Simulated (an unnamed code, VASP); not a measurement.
**Cd2Sn: VASP beside the unnamed code**

```
Cd Sn
1.0
     1.93643    1.11800    5.84852
    -1.93643    1.11800    5.84852
     0.00000   -2.23600    5.84852
Cd Sn
2 1
Cartesian
  0.0000 0.0000 13.1592
  0.0000 0.0000 4.3864
  0.0000 0.0000 0.0000
```

Alike in both runs: task single point; functional PBE; k mesh 6 × 6 × 6; occupations gaussian, width 0.1 eV; no spin polarisation.

```csv
,VASP,unnamed code
version,VASP 6.6.1,unnamed code
potentials or method,"VASP PAW PBE potentials, release 64 (Cd, Sn_d)","scalar-relativistic, plane waves, PAW"
plane-wave cutoff (eV),520,420
valence electrons in the cell,38,54
```

The unnamed code gave:

* gap on the k mesh at the Fermi level (eV): none
* pressure (GPa): 15.2
* traceless stress, the component that is largest in VASP (GPa): -3.77
* rms of the force components (eV/Å): 1.266

**Question.** Estimate VASP's values.

**Answer.** gap on the k mesh at the Fermi level (eV): none; pressure (GPa): 15.5; traceless stress, the component that is largest in VASP (GPa): -3.79; rms of the force components (eV/Å): 1.286.

Atom by atom the forces differ by 0.020 eV/Å (rms over components). A gap of «none» marks a metal or a gap that the smearing closes. VASP's potentials hold 38 valence electrons a cell and the unnamed code's 54, so a difference there can come from the potentials and not from the codes.

Run times:

|  | VASP | unnamed code |
| --- | --- | --- |
| wall time | not given | 5.1 s |
| run on | 1 core | 1 thread |
| processor | virtual AMD Turin | Arm Neoverse V1 |
| launch command | `mpirun -np 1 vasp_std > vasp.out` | `dft run input.yaml --threads 1 --pin off --max-ram 2560MiB --backend cpu --events-out ev --progress --plain --runs-dir out` |

Each run was timed once on a shared host, so it is rough. A time includes anything else that the run computed. The unnamed code was a development build.
